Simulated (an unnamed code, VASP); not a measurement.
## One calculation of Si, two programs

Contents of INCAR:

```
SYSTEM = Si
PREC = Accurate
ENCUT = 520
EDIFF = 1E-6
ISMEAR = 0
SIGMA = 0.05
LREAL = .FALSE.
LASPH = .TRUE.
NELM = 80
ALGO = Normal
ISIF = 2
LWAVE = .FALSE.
LCHARG = .TRUE.
GGA = CA
LELF = .TRUE.
LVHAR = .TRUE.
NBANDS = 16
```

KPOINTS

```
Automatic mesh
0
G
  10 10 6
  0 0 0
```

Contents of POSCAR:

```
Si
1.0
    0.0000000000     -2.7007989451     -2.7007989451
    0.0000000000      2.7007989451     -2.7007989451
    5.4015978902      0.0000000000      0.0000000000
Si
4
Direct
    0.5166301845      0.4856089854      0.0000000000
   -0.0166301845      0.0143910146      0.5000000000
    0.0166301845      0.5143910146      0.2500000000
    0.4833698155     -0.0143910146      0.7500000000
```

Input for the unnamed code:

```yaml
crystal:
  lattice:
    - [0.0, -2.7007989451, -2.7007989451]
    - [0.0, 2.7007989451, -2.7007989451]
    - [5.4015978902, 0.0, 0.0]
  atoms:
    - { symbol: Si, position: [0.5166301845, 0.4856089854, 0.0] }
    - { symbol: Si, position: [-0.0166301845, 0.0143910146, 0.5] }
    - { symbol: Si, position: [0.0166301845, 0.5143910146, 0.25] }
    - { symbol: Si, position: [0.4833698155, -0.0143910146, 0.75] }
basis:
  ecutwfc: 420
kpoints:
  mp_grid: { grid: [10, 10, 6] }
hamiltonian:
  xc: lda
  pseudopotentials: { kind: paw, paw: { folder: soft_1 } }
scf:
  occupations: { method: gaussian, width: 0.05 }
output:
  forces: true
  stress: true
  eigenvalues: true
```

Change from the starting cell: mode 4 frozen in at -0.084 Å and mode 9 at +0.000 Å (largest displacements).

Alike in both runs: task single point; functional LDA; k mesh 10 × 10 × 6; occupations gaussian, width 0.05 eV; no spin polarisation.

|  | VASP | unnamed code |
| --- | --- | --- |
| version | VASP 6.6.1 | unnamed code |
| potentials or method | VASP PAW LDA potentials, release 64 (Si), cutoff 520 eV | scalar-relativistic, plane waves, PAW |
| valence electrons in the cell | 16 | 16 |

```csv
,VASP,unnamed code,unnamed code less VASP
gap on the k mesh at the Fermi level (eV),0.42,0.42,+0.003
least direct gap on the mesh (eV),0.64,0.64,+0.003
pressure (GPa),-0.2,-0.3,-0.06
rms of the force components (eV/Å),0.095,0.095,+0.0002
```

LDA's correlation is that of Perdew and Zunger in VASP and of Perdew and Wang (1992) in the unnamed code. Atom by atom the forces differ by 0.000 eV/Å (rms over components).

Run times:

|  | unnamed code | VASP |
| --- | --- | --- |
| wall time | 29 s | not given |
| run on | 1 thread | 1 core |
| processor | Arm Neoverse N1 | Intel Xeon Platinum 8259CL (Skylake/Cascade Lake) |
| launch command | `dft run input.yaml --threads 1 --pin off --max-ram 2048MiB --backend cpu --events-out ev --progress --plain --runs-dir out` | `mpirun -np 1 vasp_std > vasp.out` |

Each time is that of a single run on a host shared with other jobs, which can slow it. A time includes anything else that the run computed. The unnamed code was a development build. These times show the scale of the cost.
